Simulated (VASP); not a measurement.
The system is InAs.

```
CELL_PARAMETERS angstrom
0.00000 3.05356 3.05356
3.05356 0.00000 3.05356
3.05356 3.05356 0.00000
ATOMIC_POSITIONS crystal
In 0.25000 0.25000 0.25000
As 0.00000 0.00000 0.00000
```

```yaml
Program: VASP 6.6.1
Task: relaxation of cell and atoms
Functional: PBE
Potentials_or_basis: VASP PAW PBE potentials, release 64 (In_d, As)
Cutoff: 500 eV
k_mesh: 12 × 12 × 12
Occupations: gaussian, width 0.1 eV
Spin: no spin polarisation
```

At the start: pressure 2.1 GPa; volume 28.47 Å³/atom.

Task: How do energy, volume and symmetry change on relaxing?

Result: Over 5 steps the energy falls by 7.3 meV/atom and the volume is 29.63 Å³/atom (+4.1 %); space group F-43m (No. 216, to 0.1 Å) before and after.

Step by step:
| step | energy change (eV) | largest force (eV/Å) | pressure (GPa) | volume (Å³) |
| --- | --- | --- | --- | --- |
| 1 | 0.0000 | 0.0000 | 2.12 | 56.94 |
| 2 | -0.0129 | 0.0000 | -0.67 | 60.11 |
| 3 | -0.0147 | 0.0000 | 0.01 | 59.25 |
| 4 | -0.0147 | 0.0000 | -0.03 | 59.30 |
| 5 | -0.0147 | 0.0000 | 0.00 | 59.25 |

Final structure:
```
In As
1.0
     0.00000    3.09428    3.09428
     3.09428    0.00000    3.09428
     3.09428    3.09428    0.00000
In As
1 1
Direct
  0.25000 0.25000 0.25000
  0.00000 0.00000 0.00000
```

The PBE cell relaxation behind this (2 atoms in its input) took 1.8 min of wall time on one MPI rank of Intel Xeon 8481C. The command was `mpirun -np 1 vasp_std > vasp.out`. The host was shared with other jobs.
